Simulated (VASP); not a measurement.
A run of VASP 6.6.1 is set up as follows.

Contents of INCAR:

```
SYSTEM = Si
PREC     = Accurate       ! precision mode
ENCUT    = 400            ! plane-wave cutoff, eV
EDIFF    = 1E-6           ! SCF threshold, eV
ISMEAR   = -1             ! smearing method
SIGMA    = 0.02           ! smearing width, eV
LREAL    = .FALSE.        ! projectors in reciprocal space
LASPH    = .TRUE.         ! aspherical terms in the spheres
NELM     = 120            ! most SCF steps
ALGO     = Normal         ! electronic algorithm
ISIF     = 2              ! what is computed and relaxed
LWAVE    = .FALSE.        ! write WAVECAR
LCHARG   = .FALSE.        ! write CHGCAR
NBANDS   = 48             ! bands
GGA_COMPAT= .FALSE.
```

File KPOINTS:

```
Automatic mesh
0
G
  2 2 2
  0 0 0
```

File POSCAR:

```
Si
1.0
    0.0000000000      5.4300000000      5.4300000000
    5.4300000000      0.0000000000      5.4300000000
    5.4300000000      5.4300000000      0.0000000000
Si
17
Direct
   -0.0047484346      0.0091003683      0.0002659300
    0.1201042357      0.1242467772      0.1319046041
   -0.0107755064      0.0037381215      0.5037773481
    0.1171683241      0.1438532228      0.6216697974
   -0.0047302026      0.4958845304      0.0002303867
    0.1357553407      0.6363805709      0.0919746777
    0.0116606814      0.5122792818      0.4642518416
    0.1171980663      0.6177870166      0.6216360037
    0.4938767956     -0.0055101289      0.0176244936
    0.6236124309      0.1242485267      0.1319037753
    0.5031184162      0.0037395948      0.5037771639
    0.6183692449      0.1189572744      0.6441629834
    0.5084795580      0.4958871087      0.0002313076
    0.6236259669      0.6207057090      0.1319095764
    0.5031384899      0.4897985267      0.5037834254
    0.6432331492      0.6177904236      0.6216372007
    0.2670832413      0.7677081031      0.6979793738
```

Potentials or basis: VASP PAW LDA potentials, release 64 (Si).

Command:

```console
$ cat potpaw_LDA.64/Si/POTCAR > POTCAR
$ mpirun -np 1 vasp_std > vasp.out
```

(1) Predict the pressure.

(2) Estimate the largest force.

Results:

(1) 1.5 GPa.

(2) 0.392 eV/Å.

Caveat: the k points lie up to 0.50 Å⁻¹ apart.

Cost: the LDA single point behind this (17 atoms in its input) needed 53 s of wall time on one MPI rank of Intel Xeon 6975P-C (Granite Rapids). The host was shared with other jobs, which can slow a run.
